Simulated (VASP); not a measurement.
# CrC5 (P-62m) in VASP: a series of runs

Aim: see how the results for CrC5 move with the level of theory and the settings. Levels: r2SCAN, PBE. Tasks: single point, relaxation of cell and atoms.

All numbers are computed with VASP 6.6.1; they aren't measurements. Logs are shortened: lines on timing, memory, paths and dates and some standing lists are left out, and cuts for length are marked.

### 1 The cell of the first run

The structure is hexagonal, space group P-62m (No. 189). Conventional cell: a = 4.686 Å, b = 4.686 Å, c = 3.017 Å, α = 90.00°, β = 90.00°, γ = 120.00°. Within 2.4 Å of Cr (site symmetry -62m) lie 3 C at 1.83 Å. C (site symmetry -6) has 3 C at 1.45 Å within 1.9 Å. Within 1.9 Å of C (site symmetry m2m) lie 2 C at 1.45 Å and 1 Cr at 1.83 Å.

### 2 Single point, r2SCAN

POSCAR

```
CrC5
1.0
    4.6859048234      0.0000000000      0.0000000000
   -2.3429524117      4.0581126167      0.0000000000
    0.0000000000      0.0000000000      3.0167071191
Cr C
1 5
Direct
    0.0000000000      0.0000000000      0.0000000000
    0.3333333333      0.6666666667      0.0000000000
    0.3898784743      0.0000000000      0.0000000000
    0.6666666667      0.3333333333      0.0000000000
    0.6101215257      0.6101215257      0.0000000000
    0.0000000000      0.3898784743      0.0000000000
```

INCAR.step1

```
PREC     = Accurate       # precision mode
ENCUT    = 660            # plane-wave cutoff, eV
ISMEAR   = 0              # smearing method
SIGMA    = 0.1            # smearing width, eV
LREAL    = False          # projectors in reciprocal space
LASPH    = True           # aspherical terms in the spheres
NELM     = 120            # most SCF steps
NBANDS   = 25             # bands
GGA      = PE             # functional
ALGO     = Normal         # electronic algorithm
EDIFF    = 1E-5           # SCF threshold, eV
LWAVE    = True           # write WAVECAR
LCHARG   = False          # write CHGCAR
GGA_COMPAT= False
```

INCAR.step2

```
PREC     = Accurate       # precision mode
ENCUT    = 660            # plane-wave cutoff, eV
EDIFF    = 1E-6           # SCF threshold, eV
ISMEAR   = 0              # smearing method
SIGMA    = 0.1            # smearing width, eV
LREAL    = False          # projectors in reciprocal space
LASPH    = True           # aspherical terms in the spheres
NELM     = 120            # most SCF steps
ALGO     = Normal         # electronic algorithm
ISIF     = 2              # what is computed and relaxed
LWAVE    = False          # write WAVECAR
LCHARG   = False          # write CHGCAR
METAGGA  = R2SCAN         # meta-GGA
LMIXTAU  = True         
NBANDS   = 25             # bands
ISTART   = 1            
GGA_COMPAT= False
```

KPOINTS

```
Automatic mesh
0
Gamma
  12 12 10
```

Potentials or basis: VASP PAW PBE potentials, release 64 (Cr_pv, C).

Run with:

```
cat potpaw_PBE.64/Cr_pv/POTCAR potpaw_PBE.64/C/POTCAR > POTCAR
cp INCAR.step1 INCAR
mpirun -np 1 vasp_std > vasp.out
cp INCAR.step2 INCAR
mpirun -np 1 vasp_std > vasp.out
```

OUTCAR:

```text
PREC = Accurate
   ENCUT = 660
   EDIFF = 1E-6
   ISMEAR = 0
   LREAL = False
   LASPH = True
   NELM = 120
   ISIF = 2
   METAGGA = R2SCAN
   ISTART = 1

 ion  position               nearest neighbor table
   1  0.000  0.000  0.000-   5 1.83   6 1.83   3 1.83
   2  0.333  0.667  0.000-   3 1.45   6 1.45   5 1.45
   3  0.390  0.000  0.000-   2 1.45   4 1.45   1 1.83
   4  0.667  0.333  0.000-   6 1.45   3 1.45   5 1.45
   5  0.610  0.610  0.000-   4 1.45   2 1.45   1 1.83
   6  0.000  0.390  0.000-   4 1.45   2 1.45   1 1.83

  LATTYP: Found a hexagonal cell.
 ALAT       =     4.6859048234
 C/A-ratio  =     0.6437832676

  Lattice vectors:

 A1 = (   4.6859048234,   0.0000000000,   0.0000000000)
 A2 = (  -2.3429524117,   4.0581126167,   0.0000000000)
 A3 = (   0.0000000000,   0.0000000000,   3.0167071191)

Analysis of symmetry for initial positions (statically):
=====================================================================
 Subroutine PRICEL returns:
 Original cell was already a primitive cell.

 Routine SETGRP: Setting up the symmetry group for a
 hexagonal supercell.

 Subroutine GETGRP returns: Found 12 space group operations
 (whereof 12 operations were pure point group operations)
 out of a pool of 24 trial point group operations.

The static configuration has the point symmetry D_3h.

Analysis of symmetry for dynamics (positions and initial velocities):
=====================================================================
 Subroutine PRICEL returns:
 Original cell was already a primitive cell.

 Routine SETGRP: Setting up the symmetry group for a
 hexagonal supercell.

 Subroutine GETGRP returns: Found 12 space group operations
 (whereof 12 operations were pure point group operations)
 out of a pool of 24 trial point group operations.

The dynamic configuration has the point symmetry D_3h.

 Subroutine INISYM returns: Found 12 space group operations
 (whereof 12 operations are pure point group operations),
 and found     1 'primitive' translations

----------------------------------------------------------------------------------------

                                     Primitive cell

  volume of cell :      57.3655

  direct lattice vectors                    reciprocal lattice vectors
     4.685904823  0.000000000  0.000000000     0.213405956  0.123209986  0.000000000
    -2.342952412  4.058112617  0.000000000     0.000000000  0.246419973  0.000000000
     0.000000000  0.000000000  3.016707119     0.000000000  0.000000000  0.331487268

  length of vectors
     4.685904823  4.685904823  3.016707119     0.246419973  0.246419973  0.331487268

  position of ions in fractional coordinates (direct lattice)
     0.000000000  0.000000000  0.000000000
     0.333333333  0.666666667  0.000000000
     0.389878474  0.000000000  0.000000000
     0.666666667  0.333333333  0.000000000
     0.610121526  0.610121526  0.000000000
     0.000000000  0.389878474  0.000000000

  ion indices of the primitive-cell ions
   primitive index   ion index
                 1           1
                 2           2
                 3           3
                 4           4
                 5           5
                 6           6

----------------------------------------------------------------------------------------

 KPOINTS: Automatic mesh

Automatic generation of k-mesh.
 Grid dimensions read from file:
 generate k-points for:   12   12   10

 Generating k-lattice:

  Cartesian coordinates                     Fractional coordinates (reciprocal lattice)
     0.017783830  0.010267499  0.000000000     0.083333333  0.000000000  0.000000000
     0.000000000  0.020534998  0.000000000     0.000000000  0.083333333  0.000000000
     0.000000000  0.000000000  0.033148727     0.000000000  0.000000000  0.100000000

  Length of vectors
     0.020534998  0.020534998  0.033148727

  Shift w.r.t. Gamma in fractional coordinates (k-lattice)
     0.000000000  0.000000000  0.000000000

 Subroutine IBZKPT returns following result:
 ===========================================

 Found    114 irreducible k-points:

 Following reciprocal coordinates:
            Coordinates               Weight
  0.000000  0.000000  0.000000      1.000000
  0.083333  0.000000  0.000000      6.000000
  0.166667  0.000000  0.000000      6.000000
  0.250000  0.000000  0.000000      6.000000
  0.333333  0.000000  0.000000      6.000000
  0.416667  0.000000  0.000000      6.000000
[... 16 lines left out ...]
  0.250000  0.000000  0.100000     12.000000
  0.333333  0.000000  0.100000     12.000000
 [... further k-points ...]
   k-points           NKPTS =    114   k-points in BZ     NKDIM =    114   number of bands    NBANDS=     25
   number of dos      NEDOS =    301   number of ions     NIONS =      6
   total plane-waves  NPLWV =  44800
   dimension x,y,z NGX =    40 NGY =   40 NGZ =   28
   dimension x,y,z NGXF=    80 NGYF=   80 NGZF=   56
   ions per type =               1   5
   NGX,Y,Z   is equivalent  to a cutoff of  14.19, 14.19, 15.43 a.u.
   NGXF,Y,Z  is equivalent  to a cutoff of  28.38, 28.38, 30.86 a.u.
 SYSTEM =  unknown system
   PREC   = accura    normal or accurate (medium, high low for compatibility)
   ISTART =      1    job   : 0-new  1-cont  2-samecut
   ICHARG =      0    charge: 1-file 2-atom 10-const
   ISPIN  =      1    spin polarized calculation?
   LNONCOLLINEAR =      F non collinear calculations
   LSORBIT =      F    spin-orbit coupling
   LASPH  =      T    aspherical Exc in radial PAW
   ENCUT  =  660.0 eV  48.51 Ry    6.96 a.u.   9.82  9.82  6.32*2*pi/ulx,y,z
   NELM   =    120;   NELMIN=  2; NELMDL=  0     # of ELM steps
   EDIFF  = 0.1E-05   stopping-criterion for ELM
   LREAL  =      F    real-space projection
   EDIFFG = 0.1E-04   stopping-criterion for IOM
   NSW    =      0    number of steps for IOM
   IBRION =     -1    ionic relax: 0-MD 1-quasi-New 2-CG
   NFREE  =      0    steps in history (QN), initial steepest desc. (CG)
   ISIF   =      2    stress and relaxation
   ISYM   =      2    0-nonsym 1-usesym 2-fastsym
   POTIM  = 0.5000    time-step for ionic-motion
   TEBEG  =    0.0;   TEEND  =   0.0 temperature during run
   PSTRESS=    0.0 pullay stress
   NELECT =      32.0000    total number of electrons
   NUPDOWN=      -1.0000    fix difference up-down
   EMIN   =  10.00;   EMAX   =-10.00  energy-range for DOS
   EFERMI =   0.00;   METHOD = LEGACY
   ISMEAR =     0;   SIGMA  =   0.10  broadening in eV -4-tet -1-fermi 0-gaus
   EFERMI_NEDOS =   21; number of points for ismear=-14 and -15
   IALGO  =     38    algorithm
   IMIX   =      4    mixing-type and parameters
     AMIX     =   0.40;   BMIX     =  1.00
     AMIX_MAG =   1.60;   BMIX_MAG =  1.00
  volume/ion in A,a.u.               =       9.56        64.52
  Fermi-wavevector in a.u.,A,eV,Ry     =   1.347642  2.546674 24.710076  1.816139
  Thomas-Fermi vector in A             =   2.475376
   LORBIT       =      0    0 simple, 1 ext, 2 COOP (PROOUT), +10 PAW based schemes
   METAGGA = R2SCAN    functional components
   LHFCALC =     F    Hartree Fock is set to
   AEXX    =    0.0000 exact exchange contribution
   IVDW    =     0    specifies the selected vdW correction
   LEPSILON=     F    determine dielectric tensor
   LRPA    =     F    only Hartree local field effects (RPA)
 non-spin polarized calculation
 Gauss-broadening in eV      SIGMA  =   0.10
  energy-cutoff  :      660.00
  volume of cell :       57.37
 maximum number of plane-waves:      2228
 NGX is ok and might be reduce to    40

 number of electron      31.9999996 magnetization

 Free energy of the ion-electron system (eV)
  ---------------------------------------------------
  ext. energy  EPLUGINS =         0.00000000
  ---------------------------------------------------
  free energy    TOTEN  =       -59.06962794 eV

  energy without entropy =      -59.06240033  energy(sigma->0) =      -59.06601414

 E-fermi :   5.6312     XC(G=0): -11.8902

 val. band max:        5.6073149023   @ k =   0.3333   0.2500   0.4000
 cond. band min:       5.6406466810   @ k =   0.4167   0.1667   0.4000
 fundamental gap:      0.0333317787
 Fermi energy:         5.6312038155

 k-point     1 :       0.0000    0.0000    0.0000
  band No.  band energies     occupation
      1     -39.2402      2.00000
      2     -39.2402      2.00000
      3     -38.8025      2.00000
      4     -13.3968      2.00000
      5      -8.8909      2.00000
      6      -7.4862      2.00000
[... 17 lines left out ...]
     24      14.5511      0.00000
     25      14.5549      0.00000

 k-point     2 :       0.0833    0.0000    0.0000
  band No.  band energies     occupation
      1     -39.2403      2.00000
      2     -39.2402      2.00000
      3     -38.8024      2.00000
      4     -13.3548      2.00000
      5      -9.1661      2.00000
      6      -7.4993      2.00000
[... 17 lines left out ...]
     24      14.4429      0.00000
     25      14.5920      0.00000

 k-point     3 :       0.1667    0.0000    0.0000
  band No.  band energies     occupation
      1     -39.2404      2.00000
      2     -39.2402      2.00000
      3     -38.8024      2.00000
      4     -13.2308      2.00000
      5      -9.6910      2.00000
      6      -7.5350      2.00000
[... 552 lines left out ...]
 k-point    23 :       0.2500    0.0000    0.1000
  band No.  band energies     occupation
      1     -39.2399      2.00000
      2     -39.2395      2.00000
      3     -38.8108      2.00000
      4     -12.9735      2.00000
      5     -10.1946      2.00000
      6      -7.5361      2.00000
[... 17 lines left out ...]
     24      14.2131      0.00000
     25      14.5446      0.00000

 k-point    24 :       0.3333    0.0000    0.1000
  band No.  band energies     occupation
      1     -39.2401      2.00000
      2     -39.2396      2.00000
      3     -38.8108      2.00000
      4     -12.7153      2.00000
      5     -10.7097      2.00000
      6      -7.5834      2.00000
[... 17 lines left out ...]
     24      14.0161      0.00000
     25      14.3662      0.00000

 [... further k-points ...]

------------------------ aborting loop because EDIFF is reached ----------------------------------------

  FORCE on cell =-STRESS in cart. coord.  units (eV):
  Direction    XX          YY          ZZ          XY          YZ          ZX
  --------------------------------------------------------------------------------------
  -------------------------------------------------------------------------------------
  Total       -1.5043796     -1.5043796     -0.5831475      0.0000000     -0.0000000      0.0000000
  in kB      -42.0162530    -42.0162530    -16.2868963      0.0000000     -0.0000000      0.0000000
  external PRESSURE =     -33.4398008 kB  Pullay stress =       0.0000000 kB

 VOLUME and BASIS-vectors are now :
 -----------------------------------------------------------------------------
  energy-cutoff  :      660.00
  volume of cell :       57.37
      direct lattice vectors                 reciprocal lattice vectors
     4.685904823  0.000000000  0.000000000     0.213405956  0.123209986  0.000000000
    -2.342952412  4.058112617  0.000000000     0.000000000  0.246419973  0.000000000
     0.000000000  0.000000000  3.016707119     0.000000000  0.000000000  0.331487268

 POSITION                                       TOTAL-FORCE (eV/Angst)
 -----------------------------------------------------------------------------------
      0.00000      0.00000      0.00000         0.000000      0.000000     -0.000000
     -0.00000      2.70541      0.00000         0.000000      0.000000     -0.000000
      1.82693      0.00000      0.00000        -0.076455      0.000000      0.000000
      2.34295      1.35270      0.00000         0.000000      0.000000     -0.000000
      1.42949      2.47594      0.00000         0.038228      0.066212     -0.000000
     -0.91347      1.58217      0.00000         0.038228     -0.066212     -0.000000
 -----------------------------------------------------------------------------------
    total drift:                               -0.000001     -0.000002      0.000001

  FREE ENERGIE OF THE ION-ELECTRON SYSTEM (eV)
  ---------------------------------------------------
  free  energy   TOTEN  =       -59.0696279440 eV

  energy  without entropy=      -59.0624003330  energy(sigma->0) =      -59.06601414
```

Run time: 23 min. Hardware: 1 thread of Oxide Virtual Turin-like, shared host; peak memory 0.31 GiB.

What came out:

```
Free energy            : -59.0696 eV
Pressure               : -3.3 GPa
Largest force          : 0.076 eV/Å
Band gap on the k mesh : zero (bands 16 and 17 overlap by 1.14 eV)
```

Forces on the atoms (eV/Å):
```
Cr   0.000  0.000  0.000
C    0.000  0.000  0.000
C   -0.076  0.000  0.000
C    0.000  0.000  0.000
C    0.038  0.066  0.000
C    0.038 -0.066  0.000
```

Caveat: the cell stands under tension; the PAW data sets were made with another functional, which shifts forces and pressure a little; the run has no spin polarisation. Spin polarisation is off, so any magnetic state and its effect on volume and gap are missing.

### 3 Relaxation of cell and atoms, PBE, collinear spin, ferromagnetic start

This run uses another cell than the first one, of 14.76 Å³/atom.

INCAR

```
  PREC = Accurate
  ENCUT = 600
  EDIFF = 1E-7
  ISMEAR = 0
  SIGMA = 0.2
  LREAL = False
  LASPH = True
  NELM = 200
  ALGO = Normal
  ISIF = 3
  LWAVE = False
  LCHARG = False
  ISPIN = 2
  MAGMOM = 3 0 0 0 0 0
  LORBIT = 11
  LMAXMIX = 4
  GGA = PE
  IBRION = 2
  NSW = 36
  EDIFFG = -0.08
  GGA_COMPAT = False
  NELMIN = 4
```

KPOINTS

```
regular mesh
0
Gamma
  4 4 4
```

POSCAR

```
CrC5
1.0
    4.8030246000      0.0000000000      0.0000000000
   -2.4015123000      4.1595413200      0.0000000000
    0.0000000000      0.0000000000      4.4315278400
Cr C
1 5
Direct
    0.0000000000      0.0000000000      0.0000000000
    0.6666666700      0.3333333300      0.0000000000
    0.3194194100      0.0000000000      0.5000000000
    0.6805805900      0.6805805900      0.5000000000
    0.0000000000      0.3194194100      0.5000000000
    0.3333333300      0.6666666700      0.0000000000
```

Potentials or basis: VASP PAW PBE potentials, release 64 (Cr_pv, C).

Run with:

```
cat potpaw_PBE.64/Cr_pv/POTCAR potpaw_PBE.64/C/POTCAR > POTCAR
mpirun -np 1 vasp_std > vasp.out
```

Run time: 35 min. Hardware: 1 thread of Oxide Virtual Turin-like, shared host; peak memory 0.27 GiB.

It converged, with:

| Item | Value |
| --- | --- |
| Free energy | -40.1892 eV |
| Relaxed volume | 7.94 Å³/atom |
| Relaxed cell | a = 3.753 Å, b = 3.753 Å, c = 3.904 Å, α = 90.00°, β = 90.00°, γ = 120.00° |
| Space group after relaxing (to 0.1 Å) | P-62m (No. 189) |
| Pressure after relaxing | 0.3 GPa |
| Largest force after relaxing | 0.075 eV/Å |
| Band gap on the k mesh | zero (filled and empty bands overlap) |
| Net moment | 0.00 μB per cell |
| Valence electrons inside the program's atomic spheres | Cr 11.16; C 2.11, 2.41 (each value once) |

Forces on the atoms (eV/Å):
```
Cr   0.000  0.000  0.000
C    0.000  0.000  0.000
C    0.075  0.000  0.000
C   -0.037 -0.065  0.000
C   -0.037  0.065  0.000
C    0.000  0.000  0.000
```

Stress tensor (GPa, compression positive):
```
 0.45  0.00  0.00
 0.00  0.45  0.00
 0.00  0.00 -0.12
```

Final structure:
```
Cr C
1.0
     3.75308    0.00000    0.00000
    -1.87654    3.25026    0.00000
     0.00000    0.00000    3.90394
Cr C
1 5
Direct
  0.00000 0.00000 0.00000
  0.66667 0.33333 0.00000
  0.22603 0.00000 0.50000
  0.77397 0.77397 0.50000
  0.00000 0.22603 0.50000
  0.33333 0.66667 0.00000
```

Levels at points of the mesh, in eV from the Fermi level:
Spin up:
| k point | band 13 | band 14 | band 15 | band 16 | band 17 | band 18 | band 19 | band 20 |
| --- | --- | --- | --- | --- | --- | --- | --- | --- |
| (0.00, 0.00, 0.00) | -2.57 | -2.57 | -0.69 | -0.69 | 0.49 | 0.84 | 1.72 | 2.14 |
| (0.50, 0.00, 0.00) | -2.90 | -2.64 | -2.21 | 0.13 | 0.31 | 0.93 | 1.42 | 1.45 |
| (0.00, 0.00, 0.50) | -2.04 | -2.04 | -0.46 | -0.46 | 0.05 | 0.73 | 0.73 | 1.56 |
| (0.50, 0.00, 0.50) | -1.88 | -0.83 | -0.65 | -0.03 | 0.47 | 1.65 | 2.40 | 2.41 |
Spin down:
| k point | band 12 | band 13 | band 14 | band 15 | band 16 | band 17 | band 18 | band 19 | band 20 | band 21 |
| --- | --- | --- | --- | --- | --- | --- | --- | --- | --- | --- |
| (0.00, 0.00, 0.00) | -4.85 | -2.57 | -2.57 | -0.69 | -0.69 | 0.49 | 0.84 | 1.72 | 2.14 | 2.14 |
| (0.50, 0.00, 0.00) | -3.33 | -2.90 | -2.64 | -2.21 | 0.13 | 0.31 | 0.93 | 1.42 | 1.45 | 2.23 |
| (0.00, 0.00, 0.50) | -5.41 | -2.04 | -2.04 | -0.46 | -0.46 | 0.05 | 0.73 | 0.73 | 1.56 | 3.08 |
| (0.50, 0.00, 0.50) | -3.09 | -1.88 | -0.83 | -0.65 | -0.03 | 0.47 | 1.65 | 2.40 | 2.41 | 2.91 |

Caveat: the k points lie up to 0.48 Å⁻¹ apart in the final cell; the volume moved by over 15 % at a fixed basis, so the end points are rough; the moments typed at the start vanished in this run; the relaxation stopped at a loose force limit of 0.08 eV/Å, so its end isn't a converged minimum.

The gap in the log of VASP goes by the Fermi energy; the results here count the filled bands.